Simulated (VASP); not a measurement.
Wanted: the native input for a VASP 6.6.1 run.

- Task: single point
- Functional: LDA
- Potentials or basis: VASP PAW LDA potentials, release 64 (S, W_sv)
- Cutoff: 400 eV
- k mesh: 12 × 12 × 1
- Occupations: gaussian, width 0.04 eV
- Spin: no spin polarisation
- Dipole correction: yes
- Further INCAR settings: ALGO = Normal; EDIFF = 1e-06; NBANDS = 20; NELMDL = -8

The structure of WS2 lies in POSCAR:

```
WS2
1.0
    3.1258061386      0.0000000000      0.0000000000
   -1.5629030693      2.7070275233      0.0000000000
    0.0000000000      0.0000000000     24.8530832871
S W
2 1
Direct
    0.3333333333      0.6666666667      0.5891217848
    0.3333333333      0.6666666667      0.7161202705
    1.0000000000      0.0000000000      0.6533767528
```

The input as run:

INCAR

```
PREC = Accurate
ENCUT = 400
EDIFF = 1E-6
ISMEAR = 0
SIGMA = 0.04
LREAL = F
LASPH = T
NELM = 120
ALGO = Normal
ISIF = 2
LWAVE = F
LCHARG = T
LDIPOL = T
IDIPOL = 3
DIPOL = 0.5 0.5 0.653
LELF = T
LVHAR = T
LVACPOTAV = T
NBANDS = 20
GGA_COMPAT = F
NELMDL = -8
```

KPOINTS

```
regular mesh
0
Gamma
  12 12 1
```

Potentials or basis: VASP PAW LDA potentials, release 64 (S, W_sv).

Launch:

```bash
$ cat potpaw_LDA.64/S/POTCAR potpaw_LDA.64/W_sv/POTCAR > POTCAR
$ mpirun -np 1 vasp_std > vasp.out
```

Results of the run:

```json
{
  "Largest force": "0.619 eV/Å",
  "Band gap on the k mesh": "1.95 eV (least direct gap 2.04 eV)"
}
```

Caveat: spin-orbit coupling is left out, which moves the levels of the heavy elements.

Run time: 53 s on 1 thread of Intel(R) Xeon(R) Platinum 8559C (Emerald Rapids), on a shared host, peak memory 0.22 GiB.
